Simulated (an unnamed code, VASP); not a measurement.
# Ti2SnTe3 in VASP and in the unnamed code

```
CELL_PARAMETERS angstrom
-2.13993 2.13993 9.97930
2.13993 -2.13993 9.97930
2.13993 2.13993 -9.97930
ATOMIC_POSITIONS crystal
Ti 0.75000 0.25000 0.50000
Ti 0.25000 0.75000 0.50000
Sn 0.50000 0.50000 0.00000
Te 0.66330 0.66330 0.00000
Te 0.33670 0.33670 0.00000
Te 0.00000 0.00000 0.00000
```

Alike in both runs: functional PBE; k mesh 12 × 12 × 12; occupations gaussian, width 0.1 eV; no spin polarisation.

The unnamed code relaxed the structure, and its values are those at the end. VASP's run is a single point on that final structure, the one shown.

|  | VASP | unnamed code |
| --- | --- | --- |
| version | VASP 6.6.1 | unnamed code |
| potentials or method | VASP PAW PBE potentials, release 64 (Ti_sv, Sn_d, Te) | scalar-relativistic, plane waves, PAW |
| plane-wave cutoff (eV) | 520 | 420 |
| valence electrons in the cell | 56 | 86 |

The unnamed code gave:

* gap on the k mesh at the Fermi level (eV): none
* pressure (GPa): 0.0
* rms of the force components (eV/Å): 0.000

**Question.** Estimate VASP's values.

**Answer.** gap on the k mesh at the Fermi level (eV): none; pressure (GPa): 0.0; rms of the force components (eV/Å): 0.003.

A gap of «none» marks a metal or a gap that the smearing closes. The functional is the same, so the differences come from potentials, cutoffs and numerics. VASP's potentials hold 56 valence electrons a cell and the unnamed code's 86, so a difference there can come from the potentials and not from the codes.

Spin-orbit coupling is off throughout.

How long it took:

|  | VASP | unnamed code |
| --- | --- | --- |
| wall time | not given | 11 min |
| run on | 1 core | 1 thread |
| processor | AMD EPYC 9R45 (Zen 5) | Intel Xeon at 2.5 GHz (Skylake/Cascade Lake) |
| launch command | `mpirun -np 1 vasp_std > vasp.out` | `dft run input.yaml --threads 1 --pin off --max-ram 2560MiB --backend cpu --events-out ev --progress --plain --runs-dir out` |

Each time is that of a single run on a shared host, so it is rough. The unnamed code's time covers its whole relaxation, of 4 steps. The unnamed code was a development build. These times show the scale of the cost.
